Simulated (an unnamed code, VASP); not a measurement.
## Cu in VASP and in the unnamed code

```
Cu
1.0
     1.26061    0.72782    2.05644
    -1.26061    0.72782    2.05644
     0.00000   -1.45563    2.05644
Cu
1
Direct
  0.00000 0.00000 0.00000
```

Alike in both runs: functional PBEsol; k mesh 9 × 9 × 9; occupations gaussian, width 0.1 eV; no spin polarisation.

The unnamed code relaxed the structure, and its values are those at the end. VASP's run is a single point on that final structure, the one shown.

|  | VASP | unnamed code |
| --- | --- | --- |
| version | VASP 6.6.1 | unnamed code |
| potentials or method | VASP PAW PBE potentials, release 64 (Cu), cutoff 600 eV | scalar-relativistic, plane waves, PAW |
| valence electrons in the cell | 11 | 19 |

```csv
,VASP,unnamed code,unnamed code less VASP
gap on the k mesh at the Fermi level (eV),none,none,-
pressure (GPa),0.7,0.0,-0.78
```

VASP's potentials were made for PBE, not for PBEsol. A gap of «none» marks a metal or a gap that the smearing closes. VASP's potentials hold 11 valence electrons a cell and the unnamed code's 19, so a difference there can come from the potentials and not from the codes.
